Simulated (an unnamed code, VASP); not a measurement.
## One calculation of Ti, two programs

```
CELL_PARAMETERS angstrom
3.14050 0.00000 0.00000
-1.57025 2.71975 0.00000
0.00000 0.00000 4.26730
ATOMIC_POSITIONS crystal
Ti 0.33333 0.66667 0.25000
Ti 0.66667 0.33333 0.75000
```

Alike in both runs: task single point; functional r2SCAN; k mesh 18 × 18 × 10; no spin polarisation.

|  | VASP | unnamed code |
| --- | --- | --- |
| version | VASP 6.6.1 | unnamed code |
| potentials or method | VASP PAW PBE potentials, release 64 (Ti_sv) | scalar-relativistic, plane waves, PAW |
| plane-wave cutoff (eV) | 520 | 520 |
| occupations | methfessel-paxton of order 1, width 0.05 eV | cold, width 0.05 eV |
| valence electrons in the cell | 24 | 24 |

```tsv
	VASP	unnamed code	unnamed code less VASP
gap on the k mesh at the Fermi level (eV)	none	none	-
pressure (GPa)	-4.8	-5.2	-0.32
traceless stress, the component that is largest in VASP (GPa)	9.00	8.99	-0.011
```

VASP's potentials were made for PBE, not for r2SCAN. A gap of «none» marks a metal or a gap that the smearing closes.

How long it took:

|  | VASP | unnamed code |
| --- | --- | --- |
| wall time | not given | 13 s |
| run on | 1 core | 1 thread |
| processor | Intel Xeon Platinum 8259CL (Skylake/Cascade Lake) | Arm Neoverse V2 |
| launch command | `mpirun -np 1 vasp_std > vasp.out` | `dft run input.yaml --threads 1 --pin off --max-ram 2048MiB --backend cpu --events-out ev --progress --plain --runs-dir out` |

Each time is that of a single run on a host shared with other jobs, which can slow it. A time includes anything else that the run computed. The unnamed code was a development build.
